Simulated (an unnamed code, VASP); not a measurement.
# Two plane-wave programs on Zr

```
Zr
1.0
     3.14397    0.00000    0.00000
    -1.57198    2.72275    0.00000
     0.00000    0.00000    5.08946
Zr
2
Cartesian
  0.0000 1.8152 1.2724
  1.5720 0.9076 3.8171
```

Alike in both runs: task single point; functional LDA; k mesh 12 × 12 × 6; occupations methfessel-paxton of order 1, width 0.6 eV; no spin polarisation.

|  | VASP | unnamed code |
| --- | --- | --- |
| version | VASP 6.6.1 | unnamed code |
| potentials or method | VASP PAW LDA potentials, release 64 (Zr_sv), cutoff 520 eV | plane waves (420 eV) with PAW, scalar-relativistic |
| valence electrons in the cell | 24 | 24 |

|  | VASP | unnamed code | unnamed code less VASP |
| --- | --- | --- | --- |
| pressure (GPa) | -0.2 | -0.3 | -0.10 |
| traceless stress, the component that is largest in VASP (GPa) | 0.21 | 0.17 | -0.040 |

LDA's correlation is that of Perdew and Zunger in VASP and of Perdew and Wang (1992) in the unnamed code.

Run times:

- unnamed code: 1.2 s of wall time on 2 threads of an Arm Neoverse V2, started by `dft run input.yaml --threads 2 --pin off --max-ram 5120MiB --backend cpu --events-out ev --progress --plain --runs-dir out`.

Each run was timed once on a host shared with other jobs, which can slow it. A run may also have computed things that aren't shown. The unnamed code was a development build. These times show the scale of the cost.
